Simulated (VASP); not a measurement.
Input of a VASP 6.6.1 run:

File POSCAR:

```
Al2O3
1.0
    2.8843250000      0.0000000000      0.0000000000
   -1.4421620000      2.4978990000      0.0000000000
    0.0000000000      0.0000000000      9.3367540000
Al O
2 3
Direct
    0.0000000000      0.0000000000      0.1499920000
    0.0000000000      0.0000000000      0.8500080000
    0.3333333333      0.6666666667      0.2223170000
    0.6666666667      0.3333333333      0.0107103604
    0.3333333333      0.6666666667      0.7776830000
```

Contents of INCAR.step1:

```
SYSTEM = Al2O3
PREC = Accurate
ENCUT = 520
ISMEAR = -1
SIGMA = 0.3
LREAL = .FALSE.
LASPH = .TRUE.
NELM = 100
NBANDS = 20
ISYM = 0
GGA = PE
ALGO = Normal
EDIFF = 1E-4
LWAVE = .TRUE.
LCHARG = .FALSE.
```

INCAR.step2

```
SYSTEM = Al2O3
PREC = Accurate
ENCUT = 520
EDIFF = 1E-6
ISMEAR = -1
SIGMA = 0.3
LREAL = .FALSE.
LASPH = .TRUE.
NELM = 100
ALGO = Normal
ISIF = 2
LWAVE = .FALSE.
LCHARG = .FALSE.
METAGGA = R2SCAN
LMIXTAU = .TRUE.
NBANDS = 20
ISYM = 0
ISTART = 1
```

File KPOINTS:

```
Automatic mesh
0
Gamma
  7 7 2
  0.5 0.5 0.5
```

Potentials or basis: VASP PAW PBE potentials, release 64 (Al, O).

Run with:

```sh
$ cat potpaw_PBE.64/Al/POTCAR potpaw_PBE.64/O/POTCAR > POTCAR
$ cp INCAR.step1 INCAR
$ mpirun -np 1 vasp_std > vasp.out
$ cp INCAR.step2 INCAR
$ mpirun -np 1 vasp_std > vasp.out
```

Problem. Estimate the largest force.

Solution. 1.760 eV/Å.

Problem. Predict the pressure.

Solution. -4.3 GPa.

Problem. Predict the band gap on the k mesh.

Solution. 5.59 eV, indirect (least direct gap 5.84 eV).

Forces in eV/Å, atoms in the order of the input:
```
Al   0.000  0.000  0.800
Al   0.000  0.000  0.360
O    0.000  0.000 -0.105
O    0.000  0.000 -1.760
O    0.000  0.000  0.705
```

Caveat: the PAW data sets were made with another functional, which shifts forces and pressure a little. A k mesh can miss the band edges.

Run time: the r2SCAN single point behind this (5 atoms in its input) took 9 min on one MPI rank of Intel Xeon Platinum 8375C (Ice Lake). The host was shared with other jobs, which can slow a run.
